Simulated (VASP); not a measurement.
# Sn (P6_3/mmc) in VASP: further runs

Sn is run at these levels: r2SCAN; tasks: single point.

Everything below comes from runs of VASP 6.6.1. Logs are shortened: lines on timing, memory, paths and dates and some standing lists are left out, and cuts for length are marked.

### Step 1. The cell of the first run

It takes space group P6_3/mmc (No. 194, hexagonal). The conventional cell has a = 2.614 Å, b = 2.614 Å, c = 4.126 Å, α = 90.00°, β = 90.00°, γ = 120.00°. Within 3.4 Å of Sn (site symmetry -6m2) lie 12 Sn at 2.56 to 2.61 Å.

This isn't the form of Sn at room conditions, which is tetragonal (white tin).

### Step 2. Single point, r2SCAN

Input file POSCAR:

```
Sn
1.0
    2.6135946635      0.0000000000      0.0000000000
   -1.3067973317      2.2634393738      0.0000000000
    0.0000000000      0.0000000000      4.1255575697
Sn
2
Direct
    0.3333333333      0.6666666667      0.2500000000
    0.6666666667      0.3333333333      0.7500000000
```

Input file INCAR.step1:

```
SYSTEM = Sn
PREC     = Accurate       ! precision mode
ENCUT    = 520            ! plane-wave cutoff, eV
ISMEAR   = 0              ! smearing method
SIGMA    = 0.1            ! smearing width, eV
LREAL    = .FALSE.        ! projectors in reciprocal space
LASPH    = .TRUE.         ! aspherical terms in the spheres
NELM     = 80             ! most SCF steps
NBANDS   = 21             ! bands
GGA      = PE             ! functional
ALGO     = Normal         ! electronic algorithm
EDIFF    = 1E-4           ! SCF threshold, eV
LWAVE    = .TRUE.         ! write WAVECAR
LCHARG   = .FALSE.        ! write CHGCAR
```

Input file INCAR.step2:

```
SYSTEM = Sn
PREC     = Accurate       ! precision mode
ENCUT    = 520            ! plane-wave cutoff, eV
EDIFF    = 1E-6           ! SCF threshold, eV
ISMEAR   = 0              ! smearing method
SIGMA    = 0.1            ! smearing width, eV
LREAL    = .FALSE.        ! projectors in reciprocal space
LASPH    = .TRUE.         ! aspherical terms in the spheres
NELM     = 80             ! most SCF steps
ALGO     = Normal         ! electronic algorithm
ISIF     = 2              ! what is computed and relaxed
LWAVE    = .FALSE.        ! write WAVECAR
LCHARG   = .FALSE.        ! write CHGCAR
METAGGA  = R2SCAN         ! meta-GGA
LMIXTAU  = .TRUE.       
NBANDS   = 21             ! bands
ISTART   = 1
```

Input file KPOINTS:

```
regular mesh
0
G
  6 6 4
  0 0 0
```

Potentials or basis: VASP PAW PBE potentials, release 64 (Sn_d).

Started as:

```sh
> cat potpaw_PBE.64/Sn_d/POTCAR > POTCAR
> cp INCAR.step1 INCAR
> mpirun -np 1 vasp_std > vasp.out
> cp INCAR.step2 INCAR
> mpirun -np 1 vasp_std > vasp.out
```

OUTCAR:

```text
SYSTEM = Sn
   PREC = Accurate
   ENCUT = 520
   EDIFF = 1E-6
   ISMEAR = 0
   LREAL = .FALSE.
   LASPH = .TRUE.
   NELM = 80
   ISIF = 2
   METAGGA = R2SCAN
   ISTART = 1

 ion  position               nearest neighbor table
   1  0.333  0.667  0.250-   2 2.56   2 2.56   2 2.56   2 2.56   2 2.56   2 2.56   2 3.66   2 3.66
                             2 3.66   2 3.66   2 3.66   2 3.66
   2  0.667  0.333  0.750-   1 2.56   1 2.56   1 2.56   1 2.56   1 2.56   1 2.56   1 3.66   1 3.66
                             1 3.66   1 3.66   1 3.66   1 3.66

  LATTYP: Found a hexagonal cell.
 ALAT       =     2.6135946635
 C/A-ratio  =     1.5784993853

  Lattice vectors:

 A1 = (   2.6135946635,   0.0000000000,   0.0000000000)
 A2 = (  -1.3067973317,   2.2634393738,   0.0000000000)
 A3 = (   0.0000000000,   0.0000000000,   4.1255575697)

Analysis of symmetry for initial positions (statically):
=====================================================================
 Subroutine PRICEL returns:
 Original cell was already a primitive cell.

 Routine SETGRP: Setting up the symmetry group for a
 hexagonal supercell.

 Subroutine GETGRP returns: Found 24 space group operations
 (whereof 12 operations were pure point group operations)
 out of a pool of 24 trial point group operations.

The static configuration has the point symmetry D_3d.
 The point group associated with its full space group is D_6h.

Analysis of symmetry for dynamics (positions and initial velocities):
=====================================================================
 Subroutine PRICEL returns:
 Original cell was already a primitive cell.

 Routine SETGRP: Setting up the symmetry group for a
 hexagonal supercell.

 Subroutine GETGRP returns: Found 24 space group operations
 (whereof 12 operations were pure point group operations)
 out of a pool of 24 trial point group operations.

The dynamic configuration has the point symmetry D_3d.
 The point group associated with its full space group is D_6h.

 Subroutine INISYM returns: Found 24 space group operations
 (whereof 12 operations are pure point group operations),
 and found     1 'primitive' translations

----------------------------------------------------------------------------------------

                                     Primitive cell

  volume of cell :      24.4056

  direct lattice vectors                    reciprocal lattice vectors
     2.613594663  0.000000000  0.000000000     0.382614800  0.220902758  0.000000000
    -1.306797332  2.263439374  0.000000000     0.000000000  0.441805516  0.000000000
     0.000000000  0.000000000  4.125557570     0.000000000  0.000000000  0.242391479

  length of vectors
     2.613594663  2.613594663  4.125557570     0.441805516  0.441805516  0.242391479

  position of ions in fractional coordinates (direct lattice)
     0.333333333  0.666666667  0.250000000
     0.666666667  0.333333333  0.750000000

  ion indices of the primitive-cell ions
   primitive index   ion index
                 1           1
                 2           2

----------------------------------------------------------------------------------------

 KPOINTS: regular mesh

Automatic generation of k-mesh.
 Grid dimensions read from file:
 generate k-points for:    6    6    4

 Generating k-lattice:

  Cartesian coordinates                     Fractional coordinates (reciprocal lattice)
     0.063769133  0.036817126  0.000000000     0.166666667  0.000000000  0.000000000
     0.000000000  0.073634253  0.000000000     0.000000000  0.166666667  0.000000000
     0.000000000  0.000000000  0.060597870     0.000000000  0.000000000  0.250000000

  Length of vectors
     0.073634253  0.073634253  0.060597870

  Shift w.r.t. Gamma in fractional coordinates (k-lattice)
     0.000000000  0.000000000  0.000000000

 Subroutine IBZKPT returns following result:
 ===========================================

 Found     21 irreducible k-points:

 Following reciprocal coordinates:
            Coordinates               Weight
  0.000000  0.000000  0.000000      1.000000
  0.166667  0.000000  0.000000      6.000000
  0.333333  0.000000  0.000000      6.000000
  0.500000  0.000000  0.000000      3.000000
  0.166667  0.166667  0.000000      6.000000
  0.333333  0.166667  0.000000     12.000000
[... 13 lines left out ...]
  0.333333  0.166667  0.500000     12.000000
  0.333333  0.333333  0.500000      2.000000
   k-points           NKPTS =     21   k-points in BZ     NKDIM =     21   number of bands    NBANDS=     21
   number of dos      NEDOS =    301   number of ions     NIONS =      2
   total plane-waves  NPLWV =  12800
   dimension x,y,z NGX =    20 NGY =   20 NGZ =   32
   dimension x,y,z NGXF=    40 NGYF=   40 NGZF=   64
   ions per type =               2
   NGX,Y,Z   is equivalent  to a cutoff of  12.72, 12.72, 12.89 a.u.
   NGXF,Y,Z  is equivalent  to a cutoff of  25.44, 25.44, 25.79 a.u.
 SYSTEM =  Sn
   PREC   = accura    normal or accurate (medium, high low for compatibility)
   ISTART =      1    job   : 0-new  1-cont  2-samecut
   ICHARG =      0    charge: 1-file 2-atom 10-const
   ISPIN  =      1    spin polarized calculation?
   LNONCOLLINEAR =      F non collinear calculations
   LSORBIT =      F    spin-orbit coupling
   LASPH  =      T    aspherical Exc in radial PAW
   ENCUT  =  520.0 eV  38.22 Ry    6.18 a.u.   4.86  4.86  7.67*2*pi/ulx,y,z
   NELM   =     80;   NELMIN=  2; NELMDL=  0     # of ELM steps
   EDIFF  = 0.1E-05   stopping-criterion for ELM
   LREAL  =      F    real-space projection
[... 7 lines left out ...]
   TEBEG  =    0.0;   TEEND  =   0.0 temperature during run
   PSTRESS=    0.0 pullay stress
   NELECT =      28.0000    total number of electrons
   NUPDOWN=      -1.0000    fix difference up-down
   EMIN   =  10.00;   EMAX   =-10.00  energy-range for DOS
   EFERMI =   0.00;   METHOD = LEGACY
   ISMEAR =     0;   SIGMA  =   0.10  broadening in eV -4-tet -1-fermi 0-gaus
   EFERMI_NEDOS =   21; number of points for ismear=-14 and -15
   IALGO  =     38    algorithm
   IMIX   =      4    mixing-type and parameters
     AMIX     =   0.40;   BMIX     =  1.00
     AMIX_MAG =   1.60;   BMIX_MAG =  1.00
  volume/ion in A,a.u.               =      12.20        82.35
  Fermi-wavevector in a.u.,A,eV,Ry     =   1.713816  3.238643 39.962572  2.937166
  Thomas-Fermi vector in A             =   2.791490
   LORBIT       =      0    0 simple, 1 ext, 2 COOP (PROOUT), +10 PAW based schemes
   METAGGA = R2SCAN    functional components
   LHFCALC =     F    Hartree Fock is set to
   AEXX    =    0.0000 exact exchange contribution
   IVDW    =     0    specifies the selected vdW correction
   LEPSILON=     F    determine dielectric tensor
   LRPA    =     F    only Hartree local field effects (RPA)
 non-spin polarized calculation
 Gauss-broadening in eV      SIGMA  =   0.10
  energy-cutoff  :      520.00
  volume of cell :       24.41
 maximum number of plane-waves:       687
 NGX is ok and might be reduce to    20
   NGX =  9   NGY =  9   NGZ = 15

 number of electron      27.9999993 magnetization

 Free energy of the ion-electron system (eV)
  ---------------------------------------------------
  ext. energy  EPLUGINS =         0.00000000
  ---------------------------------------------------
  free energy    TOTEN  =       -36.89696036 eV

  energy without entropy =      -36.89138573  energy(sigma->0) =      -36.89417304

 E-fermi :  23.4297     XC(G=0): -16.2742

 val. band max:       23.2900827455   @ k =   0.3333   0.3333   0.0000
 cond. band min:      23.4576214725   @ k =   0.1667   0.1667   0.2500
 fundamental gap:      0.1675387270
 Fermi energy:        23.4297264271

 k-point     1 :       0.0000    0.0000    0.0000
  band No.  band energies     occupation
      1      -2.3667      2.00000
      2      -1.5998      2.00000
      3      -1.5642      2.00000
      4      -1.5642      2.00000
      5      -1.3863      2.00000
      6      -1.3863      2.00000
[... 13 lines left out ...]
     20      36.9309      0.00000
     21      40.0181      0.00000

 k-point     2 :       0.1667    0.0000    0.0000
  band No.  band energies     occupation
      1      -2.2458      2.00000
      2      -1.7903      2.00000
      3      -1.4976      2.00000
      4      -1.4411      2.00000
      5      -1.4264      2.00000
      6      -1.2570      2.00000
[... 13 lines left out ...]
     20      38.5138      0.00000
     21      39.8320      0.00000

 k-point     3 :       0.3333    0.0000    0.0000
  band No.  band energies     occupation
      1      -2.5247      2.00000
      2      -2.0492      2.00000
      3      -1.8597      2.00000
      4      -1.6773      2.00000
      5      -1.2645      2.00000
      6      -1.0207      2.00000
[... 13 lines left out ...]
     20      36.3078      0.00000
     21      39.7444      0.00000

 k-point     4 :       0.5000    0.0000    0.0000
  band No.  band energies     occupation
      1      -2.7099      2.00000
      2      -2.3385      2.00000
      3      -1.9880      2.00000
      4      -1.7888      2.00000
      5      -1.1489      2.00000
      6      -1.0869      2.00000
[... 13 lines left out ...]
     20      34.5767      0.00000
     21      39.7632      0.00000

 k-point     5 :       0.1667    0.1667    0.0000
  band No.  band energies     occupation
      1      -2.1086      2.00000
      2      -2.0116      2.00000
      3      -1.8885      2.00000
      4      -1.6292      2.00000
      5      -1.2747      2.00000
      6      -1.0372      2.00000
[... 13 lines left out ...]
     20      37.2633      0.00000
     21      39.5931      0.00000
[... 310 lines left out ...]
     20      32.2993      0.00000
     21      37.5769      0.00000

 k-point    19 :       0.1667    0.1667    0.5000
  band No.  band energies     occupation
      1      -2.1112      2.00000
      2      -2.1112      2.00000
      3      -1.6117      2.00000
      4      -1.6117      2.00000
      5      -1.2420      2.00000
      6      -1.2420      2.00000
[... 13 lines left out ...]
     20      37.9696      0.00000
     21      39.4319      0.00000

 k-point    20 :       0.3333    0.1667    0.5000
  band No.  band energies     occupation
      1      -2.2331      2.00000
      2      -2.2331      2.00000
      3      -1.8356      2.00000
      4      -1.8356      2.00000
      5      -1.1728      2.00000
      6      -1.1728      2.00000
[... 13 lines left out ...]
     20      36.7339      0.00000
     21      38.7346      0.00000

 k-point    21 :       0.3333    0.3333    0.5000
  band No.  band energies     occupation
      1      -2.1438      2.00000
      2      -2.1438      2.00000
      3      -1.5578      2.00000
      4      -1.5578      2.00000
      5      -1.1787      2.00000
      6      -1.1787      2.00000
[... 13 lines left out ...]
     20      35.2947      0.00000
     21      38.0125      0.00000

------------------------ aborting loop because EDIFF is reached ----------------------------------------

  FORCE on cell =-STRESS in cart. coord.  units (eV):
  Direction    XX          YY          ZZ          XY          YZ          ZX
  --------------------------------------------------------------------------------------
  -------------------------------------------------------------------------------------
  Total       41.2674439     41.2674439     46.0053437      0.0000000      0.0000000      0.0000000
  in kB     2709.1209756   2709.1209756   3020.1541453      0.0000001      0.0000000      0.0000000
  external PRESSURE =    2812.7986988 kB  Pullay stress =       0.0000000 kB

 VOLUME and BASIS-vectors are now :
 -----------------------------------------------------------------------------
  energy-cutoff  :      520.00
  volume of cell :       24.41
      direct lattice vectors                 reciprocal lattice vectors
     2.613594663  0.000000000  0.000000000     0.382614800  0.220902758  0.000000000
    -1.306797332  2.263439374  0.000000000     0.000000000  0.441805516  0.000000000
     0.000000000  0.000000000  4.125557570     0.000000000  0.000000000  0.242391479

 POSITION                                       TOTAL-FORCE (eV/Angst)
 -----------------------------------------------------------------------------------
     -0.00000      1.50896      1.03139        -0.000000      0.000000      0.000000
      1.30680      0.75448      3.09417         0.000000     -0.000000     -0.000000
 -----------------------------------------------------------------------------------
    total drift:                               -0.000000      0.000000      0.000000

  FREE ENERGIE OF THE ION-ELECTRON SYSTEM (eV)
  ---------------------------------------------------
  free  energy   TOTEN  =       -36.8969603573 eV

  energy  without entropy=      -36.8913857289  energy(sigma->0) =      -36.89417304
```

It took 79 s on 1 thread of Intel Xeon 8259CL, shared host; peak memory 0.14 GiB.

Results:

- Free energy: -36.8970 eV
- Pressure: 281.3 GPa
- Band gap on the k mesh: zero (bands 14 and 15 overlap by 14.20 eV)

Caveat: the k points lie up to 0.46 Å⁻¹ apart, too coarse for converged energies and pressures of a metal; the PAW data sets were made with another functional, which shifts forces and pressure a little; spin-orbit coupling is left out, which moves the levels of the heavy elements.

### Step 3. Single point, r2SCAN

This run uses another cell than the first one, of 26.92 Å³/atom.

Input file POSCAR:

```
Sn
1.0
    3.3859718329      0.0000000000      0.0000000000
   -1.6929859164      2.9323376238      0.0000000000
    0.0000000000      0.0000000000      5.4232325441
Sn
2
Direct
    0.3333333333      0.6666666667      0.2500000000
    0.6666666667      0.3333333333      0.7500000000
```

Input file INCAR.step1:

```
SYSTEM = Sn
PREC = Accurate
ENCUT = 520
ISMEAR = 0
SIGMA = 0.1
LREAL = .FALSE.
LASPH = .TRUE.
NELM = 80
NBANDS = 21
GGA = PE
ALGO = Normal
EDIFF = 1E-4
LWAVE = .TRUE.
LCHARG = .FALSE.
```

Input file INCAR.step2:

```
SYSTEM = Sn
PREC = Accurate
ENCUT = 520
EDIFF = 1E-6
ISMEAR = 0
SIGMA = 0.1
LREAL = .FALSE.
LASPH = .TRUE.
NELM = 80
ALGO = Normal
ISIF = 2
LWAVE = .FALSE.
LCHARG = .FALSE.
METAGGA = R2SCAN
LMIXTAU = .TRUE.
NBANDS = 21
ISTART = 1
```

Input file KPOINTS:

```
Automatic mesh
0
G
  12 12 6
  0 0 0
```

Potentials or basis: VASP PAW PBE potentials, release 64 (Sn_d).

Started as:

```sh
> cat potpaw_PBE.64/Sn_d/POTCAR > POTCAR
> cp INCAR.step1 INCAR
> mpirun -np 1 vasp_std > vasp.out
> cp INCAR.step2 INCAR
> mpirun -np 1 vasp_std > vasp.out
```

It took 4.4 min on 1 thread of Intel Xeon 8259CL, shared host; peak memory 0.22 GiB.

It converged, with:

```
Free energy            : -49.0244 eV
Pressure               : 0.0 GPa
Band gap on the k mesh : zero (bands 14 and 15 overlap by 8.69 eV)
```

Stress tensor (GPa, compression positive):
```
-0.08  0.00  0.00
 0.00 -0.08  0.00
 0.00  0.00  0.21
```

Levels at points of the mesh, in eV from the Fermi level:
```csv
k point,band 10,band 11,band 12,band 13,band 14,band 15,band 16,band 17,band 18,band 19
"(0.00, 0.00, 0.00)",-21.96,-11.64,-6.71,-4.75,6.01,6.01,7.98,7.98,8.96,9.93
"(0.50, 0.00, 0.00)",-21.94,-7.39,-6.16,-2.10,-1.27,-0.78,1.52,2.16,6.02,6.36
"(0.00, 0.00, 0.50)",-22.00,-10.21,-10.21,1.53,1.53,7.04,7.04,7.04,7.04,10.61
"(0.50, 0.00, 0.50)",-21.95,-6.17,-6.17,-4.22,-4.22,3.67,3.67,4.36,4.36,7.54
```

Caveat: the PAW data sets were made with another functional, which shifts forces and pressure a little; spin-orbit coupling is left out, which moves the levels of the heavy elements.

### Step 4. Single point, r2SCAN

This run uses another cell than the first one, of 26.96 Å³/atom.

Input file POSCAR:

```
Sn
1.0
    3.3746890104      0.0000000000      0.0000000000
   -1.6873445052      2.9225664128      0.0000000000
    0.0000000000      0.0000000000      5.4661327276
Sn
2
Direct
    0.3333333333      0.6666666667      0.2500000000
    0.6666666667      0.3333333333      0.7500000000
```

Input file INCAR.step1:

```
SYSTEM = Sn
ALGO = Normal
EDIFF = 1E-4
ENCUT = 520
GGA = PE
ISMEAR = 0
LASPH = .True.
LCHARG = .False.
LREAL = .False.
LWAVE = .True.
NBANDS = 21
NELM = 60
PREC = Accurate
SIGMA = 0.1
```

Input file INCAR.step2:

```
SYSTEM = Sn
ALGO = Normal
EDIFF = 1E-7
ENCUT = 520
ISIF = 2
ISMEAR = 0
ISTART = 1
LASPH = .True.
LCHARG = .False.
LMIXTAU = .True.
LREAL = .False.
LWAVE = .False.
METAGGA = R2SCAN
NBANDS = 21
NELM = 60
PREC = Accurate
SIGMA = 0.1
```

Input file KPOINTS:

```
k-points
0
Gamma
  12 12 8
  0 0 0
```

Started as:

```sh
> cat potpaw_PBE.64/Sn_d/POTCAR > POTCAR
> cp INCAR.step1 INCAR
> mpirun -np 1 vasp_std > vasp.out
> cp INCAR.step2 INCAR
> mpirun -np 1 vasp_std > vasp.out
```

Run time: 8.7 min. Hardware: 1 thread of Intel Xeon 8259CL, shared host; peak memory 0.24 GiB.

It converged, with:

* Free energy: -49.0120 eV
* Pressure: 0.0 GPa
* Band gap on the k mesh: zero (bands 14 and 15 overlap by 8.72 eV)

Levels at points of the mesh, in eV from the Fermi level:
```tsv
k point	band 10	band 11	band 12	band 13	band 14	band 15	band 16	band 17	band 18	band 19
(0.00, 0.00, 0.00)	-21.97	-11.64	-6.84	-4.79	6.14	6.14	8.07	8.07	8.72	10.05
(0.50, 0.00, 0.00)	-21.96	-7.35	-6.13	-2.19	-1.38	-0.79	1.50	2.25	6.09	6.33
(0.00, 0.00, 0.50)	-22.01	-10.24	-10.24	1.35	1.35	7.15	7.15	7.15	7.15	10.70
(0.50, 0.00, 0.50)	-21.96	-6.15	-6.15	-4.23	-4.23	3.72	3.72	4.26	4.26	7.56
```

Caveat: the PAW data sets were made with another functional, which shifts forces and pressure a little; spin-orbit coupling is left out, which moves the levels of the heavy elements.

### Step 5. The runs side by side

| cell | k mesh | gap on the mesh (eV) | pressure (GPa) |
| --- | --- | --- | --- |
| a = 2.614, b = 2.614, c = 4.126 Å, angles 90.0, 90.0, 120.0°, 2 atoms | 6 × 6 × 4 | none | 281.3 |
| a = 3.386, b = 3.386, c = 5.423 Å, angles 90.0, 90.0, 120.0°, 2 atoms | 12 × 12 × 6 | none | 0.0 |
| a = 3.375, b = 3.375, c = 5.466 Å, angles 90.0, 90.0, 120.0°, 2 atoms | 12 × 12 × 8 | none | 0.0 |

Alike in all rows: task single point; level r2SCAN; potentials or basis VASP PAW PBE potentials, release 64 (Sn_d); no spin polarisation; cutoff (eV) 520; smearing gaussian 0.1 eV.

Caveats: some runs use coarse meshes; the PAW data sets were made with another functional, which shifts forces and pressure a little; spin-orbit coupling is left out, which moves the levels of the heavy elements.

Total energies depend on the potentials used, so only differences within one code and one set of settings carry meaning.
